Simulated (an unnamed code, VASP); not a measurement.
**MgO: VASP beside the unnamed code**

```
Mg O
1.0
     2.97045    0.00000    0.00000
     0.00000    2.99964    0.00000
    -0.97225    0.00000    5.32882
Mg O
2 2
Direct
  0.00000 0.00000 0.00000
  0.50000 0.50000 0.50000
  0.40685 0.00000 0.74193
  0.59315 0.00000 0.25807
```

Change from the starting cell: ordered vacancies on the anion sites of cadmium iodide (P2/m, No. 10).

Alike in both runs: task relaxation of cell and atoms; functional PBE; k mesh 6 × 6 × 4; occupations gaussian, width 0.1 eV; no spin polarisation.

|  | VASP | unnamed code |
| --- | --- | --- |
| version | VASP 6.6.1 | unnamed code |
| potentials or method | VASP PAW PBE potentials, release 64 (Mg, O) | scalar-relativistic, plane waves, PAW |
| plane-wave cutoff (eV) | 600 | 420 |
| valence electrons in the cell | 16 | 32 |

The unnamed code gave:

| Property | Result |
| --- | --- |
| gap on the k mesh at the Fermi level, each at its own relaxed structure (eV) | 1.51 |
| relaxed volume (Å³/atom) | 11.87 |
| relaxed length of the cell vector where the two differ most in proportion (Å) | 2.970 |

**Question.** Estimate VASP's values.

**Answer.** gap on the k mesh at the Fermi level, each at its own relaxed structure (eV): 1.51; relaxed volume (Å³/atom): 11.81; relaxed length of the cell vector where the two differ most in proportion (Å): 2.964.

VASP's potentials hold 16 valence electrons a cell and the unnamed code's 32, so a difference there can come from the potentials and not from the codes.

How long it took:

|  | VASP | unnamed code |
| --- | --- | --- |
| wall time | not given | 4.5 s |
| run on | 1 core | 1 thread |
| processor | Intel Xeon Platinum 8488C (Sapphire Rapids) | Intel Xeon at 2.7 GHz |
| launch command | `mpirun -np 1 vasp_std > vasp.out` | `dft run input.yaml --threads 1 --pin off --max-ram 2560MiB --backend cpu --events-out ev --progress --plain --runs-dir out` |

Each run was timed once on a shared host, so it is rough. The unnamed code's time covers its whole relaxation, of 2 steps. The unnamed code was a development build.
